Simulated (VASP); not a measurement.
# Ge (Fd-3m) in VASP: a series of runs, part 2 of 2

VASP 6.6.1. Earlier steps stand in the parts before.

## Step 3: Relaxation of cell and atoms, PBE

INCAR

```
PREC = Accurate
ENCUT = 600
EDIFF = 1E-6
ISMEAR = 0
SIGMA = 0.1
LREAL = F
LASPH = T
NELM = 60
ALGO = Normal
ISIF = 3
LWAVE = F
LCHARG = F
GGA = PE
IBRION = 2
NSW = 80
EDIFFG = -0.01
```

KPOINTS

```
regular mesh
0
Gamma
  12 12 12
```

POSCAR

```
Ge
1.0
    0.0000000000      2.8806361301      2.8806361301
    2.8806361301      0.0000000000      2.8806361301
    2.8806361301      2.8806361301      0.0000000000
Ge
2
Direct
    0.0000000000      0.0000000000      0.0000000000
    0.2500000000      0.2500000000      0.2500000000
```

Potentials or basis: VASP PAW PBE potentials, release 64 (Ge_d).

The run is started by

```sh
> cat potpaw_PBE.64/Ge_d/POTCAR > POTCAR
> mpirun -np 1 vasp_std > vasp.out
```

OUTCAR:

```text
PREC = Accurate
   ENCUT = 600
   EDIFF = 1E-6
   ISMEAR = 0
   LREAL = F
   LASPH = T
   NELM = 60
   ISIF = 3
   GGA = PE
   IBRION = 2
   NSW = 80
   EDIFFG = -0.01

 ion  position               nearest neighbor table
   1  0.000  0.000  0.000-   2 2.49   2 2.49   2 2.49   2 2.49
   2  0.250  0.250  0.250-   1 2.49   1 2.49   1 2.49   1 2.49

  LATTYP: Found a face centered cubic cell.
 ALAT       =     5.7612722602

  Lattice vectors:

 A1 = (   0.0000000000,   2.8806361301,   2.8806361301)
 A2 = (   2.8806361301,   0.0000000000,   2.8806361301)
 A3 = (   2.8806361301,   2.8806361301,   0.0000000000)

Analysis of symmetry for initial positions (statically):
=====================================================================
 Subroutine PRICEL returns:
 Original cell was already a primitive cell.

 Routine SETGRP: Setting up the symmetry group for a
 face centered cubic supercell.

 Subroutine GETGRP returns: Found 48 space group operations
 (whereof 24 operations were pure point group operations)
 out of a pool of 48 trial point group operations.

The static configuration has the point symmetry T_d .
 The point group associated with its full space group is O_h .

Analysis of symmetry for dynamics (positions and initial velocities):
=====================================================================
 Subroutine PRICEL returns:
 Original cell was already a primitive cell.

 Routine SETGRP: Setting up the symmetry group for a
 face centered cubic supercell.

 Subroutine GETGRP returns: Found 48 space group operations
 (whereof 24 operations were pure point group operations)
 out of a pool of 48 trial point group operations.

The dynamic configuration has the point symmetry T_d .
 The point group associated with its full space group is O_h .

 Subroutine INISYM returns: Found 48 space group operations
 (whereof 24 operations are pure point group operations),
 and found     1 'primitive' translations
[... 113 lines left out ...]
   IMIX   =      4    mixing-type and parameters
     AMIX     =   0.40;   BMIX     =  1.00
     AMIX_MAG =   1.60;   BMIX_MAG =  1.00
  volume/ion in A,a.u.               =      23.90       161.31
  Fermi-wavevector in a.u.,A,eV,Ry     =   1.369712  2.588379 25.526021  1.876110
  Thomas-Fermi vector in A             =   2.495562
   LORBIT       =      0    0 simple, 1 ext, 2 COOP (PROOUT), +10 PAW based schemes
   GGA     = PE    functional components
   LHFCALC =     F    Hartree Fock is set to
   AEXX    =    0.0000 exact exchange contribution
   IVDW    =     0    specifies the selected vdW correction
   LEPSILON=     F    determine dielectric tensor
   LRPA    =     F    only Hartree local field effects (RPA)
 conjugate gradient relaxation of ions
 non-spin polarized calculation
 Gauss-broadening in eV      SIGMA  =   0.10
  energy-cutoff  :      600.00
  volume of cell :       47.81
 maximum number of plane-waves:      1639
 NGX is ok and might be reduce to    36
   NGX = 17   NGY = 17   NGZ = 17

 number of electron      28.0000001 magnetization

 Free energy of the ion-electron system (eV)
  ---------------------------------------------------
  ext. energy  EPLUGINS =         0.00000000
  ---------------------------------------------------
  free energy    TOTEN  =        -9.03629810 eV

  energy without entropy =       -9.03585416  energy(sigma->0) =       -9.03607613

 E-fermi :   4.4561     XC(G=0):  -9.6697

 val. band max:        4.3224303637   @ k =   0.0833   0.0000   0.0000
 cond. band min:       4.4767807950   @ k =   0.0000   0.0000   0.0000
 fundamental gap:      0.1543504313
 Fermi energy:         4.4561147645

 k-point     1 :       0.0000    0.0000    0.0000
  band No.  band energies     occupation
      1     -20.2690      2.00000
      2     -20.2690      2.00000
      3     -20.2690      2.00000
      4     -20.2368      2.00000
      5     -20.2368      2.00000
      6     -20.0539      2.00000
[... 481 lines left out ...]
      5     -20.1837      2.00000
      6     -20.1046      2.00000
[... 10 lines left out ...]
     17       9.1095      0.00000
     18      11.7859      0.00000

 [... further k-points ...]

------------------------ aborting loop because EDIFF is reached ----------------------------------------

  FORCE on cell =-STRESS in cart. coord.  units (eV):
  Direction    XX          YY          ZZ          XY          YZ          ZX
  --------------------------------------------------------------------------------------
  -------------------------------------------------------------------------------------
  Total       -0.0064340     -0.0064340     -0.0064340      0.0000000      0.0000000     -0.0000000
  in kB       -0.2156239     -0.2156239     -0.2156239      0.0000000      0.0000000     -0.0000000
  external PRESSURE =      -0.2156239 kB  Pullay stress =       0.0000000 kB

 VOLUME and BASIS-vectors are now :
 -----------------------------------------------------------------------------
  energy-cutoff  :      600.00
  volume of cell :       47.81
      direct lattice vectors                 reciprocal lattice vectors
     0.000000000  2.880636130  2.880636130    -0.173572773  0.173572773  0.173572773
     2.880636130  0.000000000  2.880636130     0.173572773 -0.173572773  0.173572773
     2.880636130  2.880636130  0.000000000     0.173572773  0.173572773 -0.173572773

 POSITION                                       TOTAL-FORCE (eV/Angst)
 -----------------------------------------------------------------------------------
      0.00000      0.00000      0.00000        -0.000000     -0.000000     -0.000000
      1.44032      1.44032      1.44032         0.000000      0.000000      0.000000
 -----------------------------------------------------------------------------------
    total drift:                                0.000000      0.000000      0.000000

  FREE ENERGIE OF THE ION-ELECTRON SYSTEM (eV)
  ---------------------------------------------------
  free  energy   TOTEN  =        -9.0362980984 eV

  energy  without entropy=       -9.0358541633  energy(sigma->0) =       -9.03607613

 reached required accuracy - stopping structural energy minimisation
```

CONTCAR:

```text
Ge
   1.00000000000000
     0.0000000000000000    2.8806361301000001    2.8806361301000001
     2.8806361301000001    0.0000000000000000    2.8806361301000001
     2.8806361301000001    2.8806361301000001    0.0000000000000000
  Ge
     2
Direct
     0.0000000000000000    0.0000000000000000    0.0000000000000000
     0.2500000000000000    0.2500000000000000    0.2500000000000000

  0.00000000E+00  0.00000000E+00  0.00000000E+00
  0.00000000E+00  0.00000000E+00  0.00000000E+00
```

Run time: 72 s. Hardware: 1 thread of Oxide Virtual Turin-like, shared host; peak memory 0.2 GiB.

What came out:

```
Free energy             : -9.0363 eV
Pressure after relaxing : 0.0 GPa
Band gap on the k mesh  : zero (filled and empty bands touch)
```

Final structure:
```yaml
crystal:
  lattice:
    - [0.00000, 2.88064, 2.88064]
    - [2.88064, 0.00000, 2.88064]
    - [2.88064, 2.88064, 0.00000]
  atoms:
    - { symbol: Ge, position: [0.00000, 0.00000, 0.00000] }
    - { symbol: Ge, position: [0.25000, 0.25000, 0.25000] }
```

Caveat: the relaxation stopped at its first step, so nothing moved; semilocal functionals underestimate gaps, and a narrow one can read as zero.

The gap in the log of VASP goes by the Fermi energy; the results here count the filled bands.